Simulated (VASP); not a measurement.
PbSe, 2 atoms in the cell. It takes space group Immm (No. 71, orthorhombic). The conventional cell has a = 3.741 Å, b = 4.695 Å, c = 6.134 Å, α = 90.00°, β = 90.00°, γ = 90.00°. Within 4.0 Å of Pb (site symmetry mmm) lie 6 Se at 3.00 to 3.07 Å and 2 Pb at 3.74 Å. Se (site symmetry mmm) has 6 Pb at 3.00 to 3.07 Å and 2 Se at 3.74 Å within 4.0 Å. 

| Property | Result |
| --- | --- |
| Program | VASP 6.6.1 |
| Task | single point |
| Functional | PBE |
| Dispersion | D3(BJ) |
| Potentials or basis | VASP PAW PBE potentials, release 64 (Pb_d, Se) |
| Cutoff | 520 eV |
| k mesh | 10 × 10 × 10 |
| Occupations | gaussian, width 0.03 eV |
| Spin | no spin polarisation |
| Dipole correction | no |
| Further INCAR settings | ALGO = Normal; EDIFF = 1e-07; NBANDS = 17 |

Potentials or basis: VASP PAW PBE potentials, release 64 (Pb_d, Se).

Launch:

```sh
$ cat potpaw_PBE.64/Pb_d/POTCAR potpaw_PBE.64/Se/POTCAR > POTCAR
$ mpirun -np 1 vasp_std > vasp.out
```

Hardware: 1 thread of Intel(R) Xeon(R) 6975P-C (Granite Rapids), with other jobs on the host.

Problem. Estimate the wall time of this run.

Solution. It took 50 s on 1 thread of Intel(R) Xeon(R) 6975P-C (Granite Rapids), with other jobs on the host, peak memory 0.3 GiB. Counts: scf iterations 13, k points 171.
